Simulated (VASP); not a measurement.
# Sc2AsSe (P-4m2) in VASP: further runs

Runs on Sc2AsSe. Level: PBE. Tasks: single point, relaxation of cell and atoms.

Program: VASP 6.6.1. These are calculated values, not measurements. Logs are shortened: lines on timing, memory, paths and dates and some standing lists are left out, and cuts for length are marked.

### Step 1. The cell of the first run

Symmetry: P-4m2, No. 115, tetragonal system. The conventional cell has a = 4.091 Å, b = 4.091 Å, c = 5.867 Å, α = 90.00°, β = 90.00°, γ = 90.00°. Within 3.3 Å of Sc (site symmetry 2mm) lie 2 Se at 2.50 Å and 2 As at 2.53 Å. As (site symmetry -4m2) has 4 Sc at 2.53 Å within 3.3 Å. Se (site symmetry -4m2) has 4 Sc at 2.50 Å within 3.3 Å.

The cell was generated, and may not be a known phase.

### Step 2. Single point, PBE

Contents of INCAR:

```
ALGO = Normal ; EDIFF = 1E-7
ENCUT = 520 ; GGA = PE
ISIF = 2 ; ISMEAR = 0
LASPH = T ; LCHARG = T
LELF = T ; LREAL = F
LVHAR = T ; LWAVE = F
NBANDS = 24 ; NELM = 60
PREC = Accurate ; SIGMA = 0.1
```

Contents of KPOINTS:

```
k-points
0
Gamma
  4 4 4
```

Contents of POSCAR:

```
Sc2AsSe
1.0
    4.0914256900      0.0000000000      0.0000000000
    0.0000000000      4.0914256900      0.0000000000
    0.0000000000      0.0000000000      5.8665154200
Sc As Se
2 1 1
Direct
    0.0000000000      0.5000000000      0.2462099900
    0.5000000000      0.0000000000      0.7537900100
    0.5000000000      0.5000000000      0.5000000000
    0.0000000000      0.0000000000      0.0000000000
```

Potentials or basis: VASP PAW PBE potentials, release 64 (Sc_sv, As, Se).

Launch:

```bash
cat potpaw_PBE.64/Sc_sv/POTCAR potpaw_PBE.64/As/POTCAR potpaw_PBE.64/Se/POTCAR > POTCAR
mpirun -np 1 vasp_std > vasp.out
```

OUTCAR:

```text
EDIFF = 1E-7
   ENCUT = 520
   GGA = PE
   ISIF = 2
   ISMEAR = 0
   LASPH = T
   LREAL = F
   NELM = 60
   PREC = Accurate

 ion  position               nearest neighbor table
   1  0.000  0.500  0.246-   4 2.50   4 2.50   3 2.53   3 2.53
   2  0.500  0.000  0.754-   4 2.50   4 2.50   3 2.53   3 2.53
   3  0.500  0.500  0.500-   1 2.53   2 2.53   2 2.53   1 2.53
   4  0.000  0.000  0.000-   1 2.50   2 2.50   1 2.50   2 2.50

  LATTYP: Found a simple tetragonal cell.
 ALAT       =     4.0914256900
 C/A-ratio  =     1.4338560356

  Lattice vectors:

 A1 = (   4.0914256900,   0.0000000000,   0.0000000000)
 A2 = (   0.0000000000,   4.0914256900,   0.0000000000)
 A3 = (   0.0000000000,   0.0000000000,   5.8665154200)

Analysis of symmetry for initial positions (statically):
=====================================================================
 Subroutine PRICEL returns:
 Original cell was already a primitive cell.

 Routine SETGRP: Setting up the symmetry group for a
 simple tetragonal supercell.

 Subroutine GETGRP returns: Found  8 space group operations
 (whereof  8 operations were pure point group operations)
 out of a pool of 16 trial point group operations.

The static configuration has the point symmetry D_2d.

Analysis of symmetry for dynamics (positions and initial velocities):
=====================================================================
 Subroutine PRICEL returns:
 Original cell was already a primitive cell.

 Routine SETGRP: Setting up the symmetry group for a
 simple tetragonal supercell.

 Subroutine GETGRP returns: Found  8 space group operations
 (whereof  8 operations were pure point group operations)
 out of a pool of 16 trial point group operations.

The dynamic configuration has the point symmetry D_2d.

 Subroutine INISYM returns: Found  8 space group operations
 (whereof  8 operations are pure point group operations),
 and found     1 'primitive' translations

----------------------------------------------------------------------------------------

                                     Primitive cell

  volume of cell :      98.2041

  direct lattice vectors                    reciprocal lattice vectors
     4.091425690  0.000000000  0.000000000     0.244413580  0.000000000  0.000000000
     0.000000000  4.091425690  0.000000000     0.000000000  0.244413580  0.000000000
     0.000000000  0.000000000  5.866515420     0.000000000  0.000000000  0.170458940

  length of vectors
     4.091425690  4.091425690  5.866515420     0.244413580  0.244413580  0.170458940

  position of ions in fractional coordinates (direct lattice)
     0.000000000  0.500000000  0.246209990
     0.500000000  0.000000000  0.753790010
     0.500000000  0.500000000  0.500000000
     0.000000000  0.000000000  0.000000000

  ion indices of the primitive-cell ions
   primitive index   ion index
                 1           1
                 2           2
                 3           3
                 4           4

----------------------------------------------------------------------------------------

 KPOINTS: k-points

Automatic generation of k-mesh.
 Grid dimensions read from file:
 generate k-points for:    4    4    4

 Generating k-lattice:

  Cartesian coordinates                     Fractional coordinates (reciprocal lattice)
     0.061103395  0.000000000  0.000000000     0.250000000  0.000000000  0.000000000
     0.000000000  0.061103395  0.000000000     0.000000000  0.250000000  0.000000000
     0.000000000  0.000000000  0.042614735     0.000000000  0.000000000  0.250000000

  Length of vectors
     0.061103395  0.061103395  0.042614735

  Shift w.r.t. Gamma in fractional coordinates (k-lattice)
     0.000000000  0.000000000  0.000000000

 Subroutine IBZKPT returns following result:
 ===========================================

 Found     18 irreducible k-points:

 Following reciprocal coordinates:
            Coordinates               Weight
  0.000000  0.000000  0.000000      1.000000
  0.250000  0.000000  0.000000      4.000000
[... 48 lines left out ...]
      5     -24.6341      2.00000
      6     -24.5647      2.00000
[... 16 lines left out ...]
     23       6.1163      0.00000
     24       6.1163      0.00000

 k-point     2 :       0.2500    0.0000    0.0000
  band No.  band energies     occupation
      1     -45.8973      2.00000
      2     -45.8934      2.00000
      3     -24.6587      2.00000
      4     -24.6326      2.00000
      5     -24.6174      2.00000
      6     -24.5716      2.00000
[... 16 lines left out ...]
     23       6.7979      0.00000
     24       6.9066      0.00000

 k-point     3 :       0.5000    0.0000    0.0000
  band No.  band energies     occupation
      1     -45.8946      2.00000
      2     -45.8945      2.00000
      3     -24.6782      2.00000
      4     -24.6312      2.00000
      5     -24.5922      2.00000
      6     -24.5920      2.00000
[... 16 lines left out ...]
     23       6.7892      0.00000
     24       6.8931      0.00000

 k-point     4 :       0.2500    0.2500    0.0000
  band No.  band energies     occupation
      1     -45.8960      2.00000
      2     -45.8932      2.00000
      3     -24.6701      2.00000
      4     -24.6402      2.00000
      5     -24.6078      2.00000
      6     -24.5758      2.00000
[... 16 lines left out ...]
     23       7.1028      0.00000
     24       7.3464      0.00000

 k-point     5 :       0.5000    0.2500    0.0000
  band No.  band energies     occupation
      1     -45.8939      2.00000
      2     -45.8938      2.00000
      3     -24.6868      2.00000
      4     -24.6414      2.00000
      5     -24.5898      2.00000
      6     -24.5892      2.00000
[... 289 lines left out ...]
 k-point    16 :       0.2500    0.2500    0.5000
  band No.  band energies     occupation
      1     -45.8948      2.00000
      2     -45.8944      2.00000
      3     -24.6687      2.00000
      4     -24.6456      2.00000
      5     -24.5927      2.00000
      6     -24.5913      2.00000
[... 16 lines left out ...]
     23       6.8351      0.00000
     24       6.9062      0.00000

 k-point    17 :       0.5000    0.2500    0.5000
  band No.  band energies     occupation
      1     -45.8939      2.00000
      2     -45.8938      2.00000
      3     -24.6854      2.00000
      4     -24.6464      2.00000
      5     -24.5955      2.00000
      6     -24.5857      2.00000
[... 16 lines left out ...]
     23       6.7895      0.00000
     24       7.0256      0.00000

 k-point    18 :       0.5000    0.5000    0.5000
  band No.  band energies     occupation
      1     -45.8931      2.00000
      2     -45.8931      2.00000
      3     -24.6917      2.00000
      4     -24.6549      2.00000
      5     -24.5870      2.00000
      6     -24.5870      2.00000
[... 16 lines left out ...]
     23       6.2477      0.00000
     24       6.4998      0.00000

------------------------ aborting loop because EDIFF is reached ----------------------------------------

  FORCE on cell =-STRESS in cart. coord.  units (eV):
  Direction    XX          YY          ZZ          XY          YZ          ZX
  --------------------------------------------------------------------------------------
  -------------------------------------------------------------------------------------
  Total        6.2363369      6.2363369      5.7487787      0.0000000      0.0000000      0.0000000
  in kB      101.7444189    101.7444189     93.7900186      0.0000000      0.0000000      0.0000000
  external PRESSURE =      99.0929522 kB  Pullay stress =       0.0000000 kB

 VOLUME and BASIS-vectors are now :
 -----------------------------------------------------------------------------
  energy-cutoff  :      520.00
  volume of cell :       98.20
      direct lattice vectors                 reciprocal lattice vectors
     4.091425690  0.000000000  0.000000000     0.244413580  0.000000000  0.000000000
     0.000000000  4.091425690  0.000000000     0.000000000  0.244413580  0.000000000
     0.000000000  0.000000000  5.866515420     0.000000000  0.000000000  0.170458940

 POSITION                                       TOTAL-FORCE (eV/Angst)
 -----------------------------------------------------------------------------------
      0.00000      2.04571      1.44439         0.000000     -0.000000      0.641762
      2.04571      0.00000      4.42212         0.000000     -0.000000     -0.641762
      2.04571      2.04571      2.93326         0.000000      0.000000      0.000000
      0.00000      0.00000      0.00000         0.000000     -0.000000      0.000000
 -----------------------------------------------------------------------------------
    total drift:                                0.000000     -0.000000     -0.000000

  FREE ENERGIE OF THE ION-ELECTRON SYSTEM (eV)
  ---------------------------------------------------
  free  energy   TOTEN  =       -24.6393718704 eV

  energy  without entropy=      -24.6213067039  energy(sigma->0) =      -24.63033929
```

Wall time 40 s (1 thread of Intel Xeon 8481C, shared host); peak memory 0.22 GiB.

Results:

```yaml
Free_energy: -24.6394 eV
Pressure: 9.9 GPa
Largest_force: 0.642 eV/Å
Band_gap_on_the_k_mesh: zero (an odd number of electrons rules out a gap without spin polarisation)
```

Forces on the atoms (eV/Å):
```
Sc   0.000  0.000  0.642
Sc   0.000  0.000 -0.642
As   0.000  0.000  0.000
Se   0.000  0.000  0.000
```

Caveat: the k points lie up to 0.38 Å⁻¹ apart, too coarse for converged energies and pressures of a metal; an odd number of electrons without spin polarisation forces a metal; a magnetic or distorted state may lie lower.

### Step 3. Single point, PBE

This run uses another cell than the first one, of 28.04 Å³/atom.

Contents of INCAR:

```
PREC = Accurate
ENCUT = 520
EDIFF = 1E-7
ISMEAR = 0
SIGMA = 0.1
LREAL = False
LASPH = True
NELM = 100
ALGO = Normal
ISIF = 2
LWAVE = False
LCHARG = False
GGA = PE
NBANDS = 24
```

Contents of KPOINTS:

```
regular mesh
0
Gamma
  4 4 4
```

Contents of POSCAR:

```
Sc2AsSe
1.0
    4.3007542489      0.0000000000      0.0000000000
    0.0000000000      4.3007542489      0.0000000000
    0.0000000000      0.0000000000      6.0630200034
Sc As Se
2 1 1
Direct
    0.0000000000      0.5000000000      0.2576924587
    0.5000000000      0.0000000000      0.7423075413
    0.5000000000      0.5000000000      0.5000000000
    0.0000000000      0.0000000000      0.0000000000
```

Potentials or basis: VASP PAW PBE potentials, release 64 (Sc_sv, As, Se).

Launch:

```bash
cat potpaw_PBE.64/Sc_sv/POTCAR potpaw_PBE.64/As/POTCAR potpaw_PBE.64/Se/POTCAR > POTCAR
mpirun -np 1 vasp_std > vasp.out
```

Run time: 37 s. Hardware: 1 thread of Intel Xeon 8481C, shared host; peak memory 0.23 GiB.

The run converged. Its results:

| Quantity | Value |
| --- | --- |
| Free energy | -25.0775 eV |
| Pressure | 0.2 GPa |
| Largest force | 0.005 eV/Å |
| Band gap on the k mesh | zero (an odd number of electrons rules out a gap without spin polarisation) |

Forces in eV/Å, atoms in the order of the input:
```
Sc   0.000  0.000  0.005
Sc   0.000  0.000 -0.005
As   0.000  0.000  0.000
Se   0.000  0.000  0.000
```

Stress tensor (GPa, compression positive):
```
0.24 0.00 0.00
0.00 0.24 0.00
0.00 0.00 0.12
```

Levels at points of the mesh, in eV from the Fermi level:
```csv
k point,band 14,band 15,band 16,band 17,band 18,band 19
"(0.00, 0.00, 0.00)",-2.84,-2.12,-2.12,-0.42,0.88,0.89
"(0.50, 0.00, 0.00)",-3.47,-2.67,-2.07,0.59,0.68,0.70
"(0.50, 0.50, 0.00)",-2.51,-2.51,-1.77,-0.45,-0.39,1.05
"(0.00, 0.00, 0.50)",-3.51,-2.18,-2.18,0.08,0.25,1.12
"(0.50, 0.00, 0.50)",-2.86,-2.44,-2.16,0.92,0.98,1.03
"(0.50, 0.50, 0.50)",-3.10,-3.10,-2.00,-0.34,-0.27,0.72
```

Caveat: the k points lie up to 0.37 Å⁻¹ apart, too coarse for converged energies and pressures of a metal; an odd number of electrons without spin polarisation forces a metal; a magnetic or distorted state may lie lower.

### Step 4. Relaxation of cell and atoms, PBE

Contents of INCAR:

```
  ALGO = Normal
  EDIFF = 1E-7
  EDIFFG = -0.04
  ENCUT = 600
  GGA = PE
  IBRION = 2
  ISIF = 3
  ISMEAR = 0
  LASPH = True
  LCHARG = False
  LREAL = False
  LWAVE = False
  NELM = 60
  NSW = 90
  PREC = Accurate
  SIGMA = 0.1
```

Contents of KPOINTS:

```
k-points
0
Gamma
  4 4 4
```

Contents of POSCAR:

```
Sc2AsSe
1.0
    4.0914256900      0.0000000000      0.0000000000
    0.0000000000      4.0914256900      0.0000000000
    0.0000000000      0.0000000000      5.8665154200
Sc As Se
2 1 1
Direct
    0.0000000000      0.5000000000      0.2462099900
    0.5000000000      0.0000000000      0.7537900100
    0.5000000000      0.5000000000      0.5000000000
    0.0000000000      0.0000000000      0.0000000000
```

Launch:

```bash
cat potpaw_PBE.64/Sc_sv/POTCAR potpaw_PBE.64/As/POTCAR potpaw_PBE.64/Se/POTCAR > POTCAR
mpirun -np 1 vasp_std > vasp.out
```

Wall time 3 min (1 thread of Intel Xeon 8481C, shared host); peak memory 0.28 GiB.

Results (log left out):

| Item | Value |
| --- | --- |
| Free energy | -25.0764 eV |
| Relaxed volume | 28.06 Å³/atom |
| Relaxed cell | a = 4.301 Å, b = 4.301 Å, c = 6.068 Å, α = 90.00°, β = 90.00°, γ = 90.00° |
| Space group after relaxing (to 0.1 Å) | P-4m2 (No. 115) |
| Energy gained by relaxing | 109.2 meV/atom |
| Ionic steps | 5 |
| Pressure after relaxing | 0.2 GPa |
| Largest force after relaxing | 0.030 eV/Å |
| Band gap on the k mesh | zero (an odd number of electrons rules out a gap without spin polarisation) |

Forces on the atoms (eV/Å):
```
Sc   0.000  0.000 -0.030
Sc   0.000  0.000  0.030
As   0.000  0.000  0.000
Se   0.000  0.000  0.000
```

Stress tensor (GPa, compression positive):
```
0.21 0.00 0.00
0.00 0.21 0.00
0.00 0.00 0.09
```

Step by step:
| step | energy change (eV) | largest force (eV/Å) | pressure (GPa) | volume (Å³) |
| --- | --- | --- | --- | --- |
| 1 | 0.0000 | 0.6421 | 9.93 | 98.20 |
| 2 | -0.3134 | 0.3145 | -3.68 | 121.45 |
| 3 | -0.4159 | 0.3857 | -0.17 | 112.78 |
| 4 | -0.4281 | 0.2483 | -0.08 | 112.61 |
| 5 | -0.4367 | 0.0305 | 0.17 | 112.26 |

Final structure:
```
CELL_PARAMETERS angstrom
4.30117 0.00000 0.00000
0.00000 4.30117 0.00000
0.00000 0.00000 6.06789
ATOMIC_POSITIONS crystal
Sc 0.00000 0.50000 0.25850
Sc 0.50000 0.00000 0.74150
As 0.50000 0.50000 0.50000
Se 0.00000 0.00000 0.00000
```

Levels at points of the mesh, in eV from the Fermi level:
```
           k point  band 14  band 15  band 16  band 17  band 18  band 19
(0.00, 0.00, 0.00)    -2.84    -2.13    -2.13    -0.42     0.88     0.89
(0.50, 0.00, 0.00)    -3.48    -2.67    -2.08     0.58     0.68     0.71
(0.50, 0.50, 0.00)    -2.51    -2.51    -1.77    -0.44    -0.39     1.05
(0.00, 0.00, 0.50)    -3.51    -2.19    -2.19     0.08     0.25     1.12
(0.50, 0.00, 0.50)    -2.86    -2.45    -2.17     0.91     0.98     1.03
(0.50, 0.50, 0.50)    -3.10    -3.10    -2.00    -0.34    -0.26     0.72
```

Caveat: the k points lie up to 0.37 Å⁻¹ apart in the final cell, too coarse for converged energies and pressures of a metal; an odd number of electrons without spin polarisation forces a metal; a magnetic or distorted state may lie lower.

### Step 5. Single point, PBE

This run uses another cell than the first one, of 28.04 Å³/atom.

Contents of INCAR:

```
PREC = Accurate
ENCUT = 520
EDIFF = 1E-6
ISMEAR = 0
SIGMA = 0.1
LREAL = False
LASPH = True
NELM = 80
ALGO = Normal
ISIF = 2
LWAVE = False
LCHARG = False
GGA = PE
NBANDS = 24
```

Contents of KPOINTS:

```
regular mesh
0
Gamma
  12 12 8
```

Contents of POSCAR:

```
Sc2AsSe
1.0
    4.3007542489      0.0000000000      0.0000000000
    0.0000000000      4.3007542489      0.0000000000
    0.0000000000      0.0000000000      6.0630200034
Sc As Se
2 1 1
Direct
    0.0000000000      0.5000000000      0.2576924587
    0.5000000000      0.0000000000      0.7423075413
    0.5000000000      0.5000000000      0.5000000000
    0.0000000000      0.0000000000      0.0000000000
```

Launch:

```bash
cat potpaw_PBE.64/Sc_sv/POTCAR potpaw_PBE.64/As/POTCAR potpaw_PBE.64/Se/POTCAR > POTCAR
mpirun -np 1 vasp_std > vasp.out
```

Run time: 3.5 min. Hardware: 1 thread of Intel Xeon 8481C, shared host; peak memory 0.5 GiB.

The run converged. Its results:

| Item | Value |
| --- | --- |
| Free energy | -25.0921 eV |
| Pressure | 0.2 GPa |
| Largest force | 0.004 eV/Å |
| Band gap on the k mesh | zero (an odd number of electrons rules out a gap without spin polarisation) |

Forces in eV/Å, atoms in the order of the input:
```
Sc   0.000  0.000 -0.004
Sc   0.000  0.000  0.004
As   0.000  0.000  0.000
Se   0.000  0.000  0.000
```

Levels at points of the mesh, in eV from the Fermi level:
```csv
k point,band 12,band 13,band 14,band 15,band 16,band 17,band 18,band 19,band 20,band 21
"(0.00, 0.00, 0.00)",-3.65,-3.65,-2.78,-2.06,-2.06,-0.36,0.93,0.95,1.07,1.09
"(0.50, 0.00, 0.00)",-4.08,-3.55,-3.41,-2.61,-2.01,0.64,0.73,0.76,0.88,1.12
"(0.50, 0.50, 0.00)",-4.73,-3.59,-2.45,-2.45,-1.71,-0.39,-0.33,1.11,1.11,1.47
"(0.00, 0.00, 0.50)",-3.66,-3.66,-3.45,-2.12,-2.12,0.14,0.30,1.18,1.21,2.39
"(0.50, 0.00, 0.50)",-4.54,-3.58,-2.80,-2.38,-2.10,0.98,1.03,1.09,1.14,1.20
"(0.50, 0.50, 0.50)",-4.41,-3.66,-3.04,-3.04,-1.94,-0.28,-0.21,0.77,0.77,1.40
```

Caveat: an odd number of electrons without spin polarisation forces a metal; a magnetic or distorted state may lie lower.

### Step 6. Summary

| task | cell | k mesh | cutoff (eV) | gap on the mesh (eV) | pressure (GPa) | largest force (eV/Å) |
| --- | --- | --- | --- | --- | --- | --- |
| single point | a = 4.091, b = 4.091, c = 5.867 Å, 4 atoms, atomic positions A | 4 × 4 × 4 | 520 | none | 9.9 | 0.64 |
| single point | a = 4.301, b = 4.301, c = 6.063 Å, 4 atoms, atomic positions B | 4 × 4 × 4 | 520 | none | 0.2 | 0.01 |
| relaxation of cell and atoms | relaxed from a = 4.091, b = 4.091, c = 5.867 Å, 4 atoms, atomic positions A | 4 × 4 × 4 | 600 | none | 0.2 | 0.03 |
| single point | a = 4.301, b = 4.301, c = 6.063 Å, 4 atoms, atomic positions B | 12 × 12 × 8 | 520 | none | 0.2 | - |

Alike in all rows: level PBE; potentials or basis VASP PAW PBE potentials, release 64 (Sc_sv, As, Se); no spin polarisation; smearing gaussian 0.1 eV.

Caveats: some runs use coarse meshes; an odd number of electrons without spin polarisation forces a metal; a magnetic or distorted state may lie lower.

Total energies depend on the potentials used, so only differences within one code and one set of settings carry meaning.
